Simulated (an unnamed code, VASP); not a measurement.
One calculation of Sn3GeCl, two programs

File INCAR:

```
ALGO = Normal
EDIFF = 1E-6
EDIFFG = -0.04
ENCUT = 600
GGA = PE
IBRION = 2
ISIF = 3
ISMEAR = 0
LASPH = True
LCHARG = False
LREAL = False
LWAVE = False
NELM = 100
NSW = 90
PREC = Accurate
SIGMA = 0.1
```

File KPOINTS:

```
k-points
0
Gamma
  4 4 4
```

The input POSCAR:

```
Sn3GeCl
1.0
    4.7844230600      0.0000000000      0.0000000000
    0.0000000000      4.7844230600      0.0000000000
    0.0000000000      0.0000000000      4.7844230600
Sn Ge Cl
3 1 1
Direct
    0.0000000000      0.5000000000      0.5000000000
    0.5000000000      0.0000000000      0.5000000000
    0.5000000000      0.5000000000      0.0000000000
    0.0000000000      0.0000000000      0.0000000000
    0.5000000000      0.5000000000      0.5000000000
```

Input for the unnamed code:

```yaml
crystal:
  lattice:
    - [4.78442306, 0.0, 0.0]
    - [0.0, 4.78442306, 0.0]
    - [0.0, 0.0, 4.78442306]
  atoms:
    - { symbol: Sn, position: [0.0, 0.5, 0.5] }
    - { symbol: Sn, position: [0.5, 0.0, 0.5] }
    - { symbol: Sn, position: [0.5, 0.5, 0.0] }
    - { symbol: Ge, position: [0.0, 0.0, 0.0] }
    - { symbol: Cl, position: [0.5, 0.5, 0.5] }
basis:
  ecutwfc: 420
kpoints:
  mp_grid: { grid: [4, 4, 4] }
hamiltonian:
  xc: pbe
scf:
  occupations: { method: gaussian, width: 0.1 }
  lower_state_search: "off"
output:
  forces: true
  stress: true
  eigenvalues: true
relax:
  adjacent_minimum: "off"
  f_tol: 0.04
  max_steps: 70
  cell: { stress_tol: 0.4 }
```

Change from the starting cell: species swapped into the KCoF3 type (Pm-3m, No. 221).

Alike in both runs: task relaxation of cell and atoms; functional PBE; k mesh 4 × 4 × 4; occupations gaussian, width 0.1 eV; no spin polarisation.

```csv
,VASP,unnamed code
version,VASP 6.6.1,unnamed code
potentials or method,"VASP PAW PBE potentials, release 64 (Sn_d, Ge_d, Cl), cutoff 600 eV","scalar-relativistic, plane waves, PAW"
valence electrons in the cell,63,63
```

The unnamed code gave:

| Item | Value |
| --- | --- |
| gap on the k mesh at the Fermi level, each at its own relaxed structure (eV) | none |
| relaxed volume (Å³/atom) | 31.53 |
| relaxed cell length with the largest relative difference (Å) | 5.402 |

Problem. What did VASP give for the same quantities?

Solution. gap on the k mesh at the Fermi level, each at its own relaxed structure (eV): none; relaxed volume (Å³/atom): 31.60; relaxed cell length with the largest relative difference (Å): 5.406.

A gap of «none» marks a metal or a gap that the smearing closes.

Noted on VASP's run: the volume moved by over 15 %.

Cost of the runs:

|  | unnamed code | VASP |
| --- | --- | --- |
| wall time | 26 s | not given |
| run on | 1 thread | 1 core |
| processor | Arm Neoverse V1 | AMD EPYC 7R13 (Zen 3) |
| launch command | `dft run input.yaml --threads 1 --pin off --max-ram 2048MiB --backend cpu --events-out ev --progress --plain --runs-dir out` | `mpirun -np 1 vasp_std > vasp.out` |

Each time is that of a single run on a shared host, so it is rough. The unnamed code's time covers its whole relaxation, of 8 steps. The unnamed code was a development build.
